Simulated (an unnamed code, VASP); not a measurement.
**HfO2: VASP beside the unnamed code**

The input POSCAR:

```
HfO2
1.0
    0.0000000000      2.6556190372      2.4027029384
    2.6556190372      0.0000000000      2.4027029384
    2.6556190372      2.6556190372      0.0000000000
Hf O
1 2
Direct
    0.0000000000      0.0000000000      0.0000000000
    0.2500000000      0.2500000000      0.2500000000
    0.7500000000      0.7500000000      0.7500000000
```

Contents of INCAR.step1:

```
SYSTEM = HfO2
PREC = Accurate
ENCUT = 520
ISMEAR = 0
SIGMA = 0.05
LREAL = .FALSE.
LASPH = .TRUE.
NELM = 100
NBANDS = 18
GGA = PE
ALGO = Normal
EDIFF = 1E-4
LWAVE = .TRUE.
LCHARG = .FALSE.
```

File INCAR.step2:

```
SYSTEM = HfO2
PREC = Accurate
ENCUT = 520
EDIFF = 1E-7
ISMEAR = 0
SIGMA = 0.05
LREAL = .FALSE.
LASPH = .TRUE.
NELM = 100
ALGO = Normal
ISIF = 2
LWAVE = .FALSE.
LCHARG = .FALSE.
METAGGA = R2SCAN
LMIXTAU = .TRUE.
NBANDS = 18
ISTART = 1
```

KPOINTS

```
Automatic mesh
0
G
  8 8 8
  0 0 0
```

Input for the unnamed code:

```yaml
crystal:
  lattice:
    - [0.0, 2.6556190372, 2.4027029384]
    - [2.6556190372, 0.0, 2.4027029384]
    - [2.6556190372, 2.6556190372, 0.0]
  atoms:
    - { symbol: Hf, position: [0.0, 0.0, 0.0] }
    - { symbol: O, position: [0.25, 0.25, 0.25] }
    - { symbol: O, position: [0.75, 0.75, 0.75] }
basis:
  ecutwfc: 500
kpoints:
  mp_grid: { grid: [8, 8, 8] }
hamiltonian:
  xc: r2scan
scf:
  occupations: { method: gaussian, width: 0.05 }
output:
  forces: true
  stress: true
  eigenvalues: true
  write_density: true
  write_potential: true
  elf: true
  volumetric_format: npy
```

Change from the starting cell: strain +0.050 along x and y, -0.050 along z, atoms carried along.

Alike in both runs: task single point; functional r2SCAN; k mesh 8 × 8 × 8; occupations gaussian, width 0.05 eV; no spin polarisation.

```csv
,VASP,unnamed code
version,VASP 6.6.1,unnamed code
potentials or method,"VASP PAW PBE potentials, release 64 (Hf_pv, O)","scalar-relativistic, plane waves, PAW"
plane-wave cutoff (eV),520,500
valence electrons in the cell,22,38
```

VASP gave:

| Property | Result |
| --- | --- |
| gap on the k mesh at the Fermi level (eV) | 2.93 |
| least direct gap on the mesh (eV) | 3.20 |
| pressure (GPa) | -14.3 |
| traceless stress, the component that is largest in VASP (GPa) | 31.37 |

Q: Estimate the unnamed code's values.

A: gap on the k mesh at the Fermi level (eV): 2.96; least direct gap on the mesh (eV): 3.21; pressure (GPa): -10.8; traceless stress, the component that is largest in VASP (GPa): 30.93.

VASP's potentials were made for PBE, not for r2SCAN. VASP's potentials hold 22 valence electrons a cell and the unnamed code's 38, so a difference there can come from the potentials and not from the codes.

Neither program's run includes spin-orbit coupling.

Time and hardware:

- unnamed code: 3.9 s of wall time on 2 threads of a virtual AMD Turin (Zen 5), started by `dft run input.yaml --threads 2 --pin off --max-ram 5120MiB --backend cpu --events-out ev --progress --plain --runs-dir out`.

Each run was timed once on a host shared with other jobs, which can slow it. A run may also have computed things that aren't shown. The unnamed code was a development build. These times show the scale of the cost.
